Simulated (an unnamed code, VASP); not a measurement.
# Pd: VASP beside the unnamed code

```
Pd
1.0
     0.00000    2.90424    2.90424
     2.90424    0.00000    2.90424
     2.90424    2.90424    0.00000
Pd
2
Direct
  0.12500 0.12500 0.12500
  0.87500 0.87500 0.87500
```

Alike in both runs: functional PBE; k mesh 10 × 10 × 10; occupations fermi-dirac, width 0.05 eV; collinear spin.

The unnamed code relaxed the structure, and its values are those at the end. VASP's run is a single point on that final structure, the one shown.

|  | VASP | unnamed code |
| --- | --- | --- |
| version | VASP 6.6.1 | unnamed code |
| potentials or method | VASP PAW PBE potentials, release 64 (Pd) | plane waves (420 eV) with PAW, scalar-relativistic |
| plane-wave cutoff (eV) | 520 | 420 |
| valence electrons in the cell | 20 | 36 |

The unnamed code gave:

* pressure (GPa): 0.0
* net moment per atom (μB): 0.46
* size of the moment on the site where the two differ most (μB): 0.45

Problem. Estimate VASP's values.

Solution. Pressure (GPa): -0.3; net moment per atom (μB): 0.46; size of the moment on the site where the two differ most (μB): 0.45.

Site moments also hang on the region over which each program counts them. VASP's potentials hold 20 valence electrons a cell and the unnamed code's 36, so a difference there can come from the potentials and not from the codes.
